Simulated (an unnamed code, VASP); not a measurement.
## One calculation of Sb2Pt, two programs

```
Sb Pt
1.0
     5.40676    0.00000    0.00000
     0.00000    6.57456    0.00000
     0.00000    0.00000    4.11815
Sb Pt
4 2
Direct
  0.21307 0.36859 0.00000
  0.78693 0.63141 0.00000
  0.71307 0.13141 0.50000
  0.28693 0.86859 0.50000
  0.00000 0.00000 0.00000
  0.50000 0.50000 0.50000
```

Change from the starting cell: species swapped into the As2Ru type (Pnnm, No. 58).

Alike in both runs: functional PBE; k mesh 3 × 3 × 5; occupations gaussian, width 0.2 eV; no spin polarisation.

The unnamed code relaxed the structure, and its values are those at the end. VASP's run is a single point on that final structure, the one shown.

|  | VASP | unnamed code |
| --- | --- | --- |
| version | VASP 6.6.1 | unnamed code |
| potentials or method | VASP PAW PBE potentials, release 64 (Sb, Pt) | scalar-relativistic, plane waves, PAW |
| plane-wave cutoff (eV) | 520 | 420 |
| valence electrons in the cell | 40 | 96 |

The unnamed code gave:

```
gap on the k mesh at the Fermi level (eV) : none
pressure (GPa)                            : 0.0
rms of the force components (eV/Å)        : 0.022
```

Estimate VASP's values.

gap on the k mesh at the Fermi level (eV): none; pressure (GPa): -0.3; rms of the force components (eV/Å): 0.034.

A gap of «none» marks a metal or a gap that the smearing closes. With one functional, cell and mesh, what is left measures potentials, basis and numerics. VASP's potentials hold 40 valence electrons a cell and the unnamed code's 96, so a difference there can come from the potentials and not from the codes.

The k mesh is coarse, so the values compare programs but aren't converged. Spin-orbit coupling is off throughout.

Time and hardware:

- unnamed code: 64 s of wall time on 1 thread of an Arm Neoverse V2, started by `dft run input.yaml --threads 1 --pin off --max-ram 2560MiB --backend cpu --events-out ev --progress --plain --runs-dir out`.

Each time is that of a single run on a host shared with other jobs, which can slow it. The unnamed code's time covers its whole relaxation, of 12 steps. The unnamed code was a development build.
